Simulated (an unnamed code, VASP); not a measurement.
**La: VASP beside the unnamed code**

```
La
1.0
    -2.15305    2.15305    2.15305
     2.15305   -2.15305    2.15305
     2.15305    2.15305   -2.15305
La
1
Direct
  0.00000 0.00000 0.00000
```

Alike in both runs: functional RPBE; k mesh 11 × 11 × 11; occupations fermi-dirac, width 0.1 eV; no spin polarisation.

The unnamed code relaxed the structure, and its values are those at the end. VASP's run is a single point on that final structure, the one shown.

```csv
,VASP,unnamed code
version,VASP 6.6.1,unnamed code
potentials or method,"VASP PAW PBE potentials, release 64 (La)","plane waves (420 eV) with PAW, scalar-relativistic"
plane-wave cutoff (eV),520,420
valence electrons in the cell,11,11
```

|  | VASP | unnamed code | unnamed code less VASP |
| --- | --- | --- | --- |
| pressure (GPa) | 0.0 | 0.0 | -0.02 |

VASP's potentials were made for PBE, not for RPBE.

Neither program's run includes spin-orbit coupling.

Run times:

- unnamed code: 3.1 s of wall time on 2 threads of an Arm Neoverse V1.

Each run was timed once on a shared host, so it is rough. The unnamed code's time covers its whole relaxation, of 4 steps. The unnamed code was a development build.
